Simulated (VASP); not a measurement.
Here is a VASP 6.6.1 calculation.

INCAR

```
SYSTEM = Bi2Te3
PREC     = Accurate       ! precision mode
ENCUT    = 520            ! plane-wave cutoff, eV
EDIFF    = 1E-8           ! SCF threshold, eV
ISMEAR   = -1             ! smearing method
SIGMA    = 0.08           ! smearing width, eV
LREAL    = .False.        ! projectors in reciprocal space
LASPH    = .True.         ! aspherical terms in the spheres
NELM     = 60             ! most SCF steps
ALGO     = Normal         ! electronic algorithm
ISIF     = 2              ! what is computed and relaxed
LWAVE    = .False.        ! write WAVECAR
LCHARG   = .False.        ! write CHGCAR
GGA      = PS             ! functional
LEFG     = .True.       
NBANDS   = 32             ! bands
```

File KPOINTS:

```
Automatic mesh
0
Gamma
  7 7 7
  0 0 0
```

Contents of POSCAR:

```
Bi2Te3
1.0
    2.1482328834      1.2402828335      9.9581491178
   -2.1482328834      1.2402828335      9.9581491178
    0.0000000000     -2.4805656670      9.9581491178
Bi Te
2 3
Direct
    0.4000000000      0.4000000000      0.4000000000
    0.6000000000      0.6000000000      0.6000000000
    0.0000000000      0.0000000000      0.0000000000
    0.2095000000      0.2095000000      0.2095000000
    0.7905000000      0.7905000000      0.7905000000
```

Potentials or basis: VASP PAW PBE potentials, release 64 (Bi_d, Te).

The run is started by

```console
$ cat potpaw_PBE.64/Bi_d/POTCAR potpaw_PBE.64/Te/POTCAR > POTCAR
$ mpirun -np 1 vasp_std > vasp.out
```

(1) Predict the largest force.

(2) Estimate the band gap on the k mesh.

(3) Predict the pressure.

Results:

(1) 0.316 eV/Å.

(2) 0.19 eV.

(3) 3.1 GPa.

Caveat: the cell stands under pressure; without QUAD_EFG the Cq values of the log hold for a quadrupole moment of 1 mb, not for the nuclei; the PAW data sets were made with another functional, which shifts forces and pressure a little; spin-orbit coupling is left out, which moves the levels of the heavy elements.

Cost: the VASP run behind this (5 atoms in its input) took 13 min (wall time) on one MPI rank of Intel Xeon 8481C. The host was shared with other jobs, which can slow a run.
